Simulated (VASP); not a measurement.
Wanted: the native input for a VASP 6.6.1 run.

- Task: single point
- Functional: HSE06
- Potentials or basis: VASP PAW PBE potentials, release 64 (W_sv, O, Te)
- Cutoff: 520 eV
- k mesh: 6 × 6 × 1
- Occupations: gaussian, width 0.01 eV
- Spin: no spin polarisation
- Dipole correction: yes
- Grid for exact exchange (PRECFOCK): Normal
- Further INCAR settings: ALGO = Normal; EDIFF = 1e-06; NBANDS = 20
- Share of exact exchange: 0.25
- Screening parameter: 0.2079 1/Å

TeWO, a slab with vacuum:

```
CELL_PARAMETERS angstrom
3.17296 0.00000 0.00000
-1.58648 2.73412 0.00000
0.00000 0.00000 30.64549
ATOMIC_POSITIONS crystal
W 0.33314 0.66627 0.30339
O 0.66684 0.33367 0.33821
Te 0.66670 0.33339 0.23944
```

This cell differs from its parent crystal: uniaxial y strain -0.5%.

One way to write it, as run:

POSCAR

```
TeWO
1.0
    3.1729585529      0.0000000000      0.0000000000
   -1.5864792765      2.7341233984      0.0000000000
    0.0000000000      0.0000000000     30.6454919224
W O Te
1 1 1
Direct
    0.3331358366      0.6662716733      0.3033933173
    0.6668351880      0.3336703761      0.3382085573
    0.6666956420      0.3333912840      0.2394412513
```

INCAR.step1

```
PREC     = Accurate       # precision mode
ENCUT    = 520            # plane-wave cutoff, eV
EDIFF    = 1E-5           # SCF threshold, eV
ISMEAR   = 0              # smearing method
SIGMA    = 0.01           # smearing width, eV
LREAL    = False          # projectors in reciprocal space
LASPH    = True           # aspherical terms in the spheres
NELM     = 120            # most SCF steps
ALGO     = Normal         # electronic algorithm
ISIF     = 2              # what is computed and relaxed
LWAVE    = True           # write WAVECAR
LCHARG   = False          # write CHGCAR
LDIPOL   = True         
IDIPOL   = 3            
DIPOL    = 0.5 0.5 0.294
GGA      = PE             # functional
NBANDS   = 20             # bands
GGA_COMPAT= False        
NELMDL   = -8
```

INCAR.step2

```
PREC     = Accurate       # precision mode
ENCUT    = 520            # plane-wave cutoff, eV
EDIFF    = 1E-6           # SCF threshold, eV
ISMEAR   = 0              # smearing method
SIGMA    = 0.01           # smearing width, eV
LREAL    = False          # projectors in reciprocal space
LASPH    = True           # aspherical terms in the spheres
NELM     = 120            # most SCF steps
ALGO     = Normal         # electronic algorithm
ISIF     = 2              # what is computed and relaxed
LWAVE    = False          # write WAVECAR
LCHARG   = False          # write CHGCAR
LDIPOL   = True         
IDIPOL   = 3            
DIPOL    = 0.5 0.5 0.294
GGA      = PE             # functional
LHFCALC  = True           # exact exchange
HFSCREEN = 0.2079         # screening, 1/A
PRECFOCK = Normal       
ISTART   = 1            
NBANDS   = 20             # bands
GGA_COMPAT= False
```

KPOINTS

```
Automatic mesh
0
Gamma
  6 6 1
```

Potentials or basis: VASP PAW PBE potentials, release 64 (W_sv, O, Te).

Command:

```sh
$ cat potpaw_PBE.64/W_sv/POTCAR potpaw_PBE.64/O/POTCAR potpaw_PBE.64/Te/POTCAR > POTCAR
$ cp INCAR.step1 INCAR
$ mpirun -np 1 vasp_std > vasp.out
$ cp INCAR.step2 INCAR
$ mpirun -np 1 vasp_std > vasp.out
```

It gave:

```yaml
Largest_force: 0.341 eV/Å
Band_gap_on_the_k_mesh: 1.29 eV (least direct gap 2.45 eV)
```

Caveat: the cell differs from its parent crystal (uniaxial y strain -0.5%); the PAW data sets were made with another functional, which shifts forces and pressure a little; spin-orbit coupling is left out, which moves the levels of the heavy elements.

Run time: 88 min on 1 thread of Intel(R) Xeon(R) Platinum 8259CL CPU @ 2.50GHz (Skylake/Cascade Lake), with other jobs on the host, peak memory 0.57 GiB.
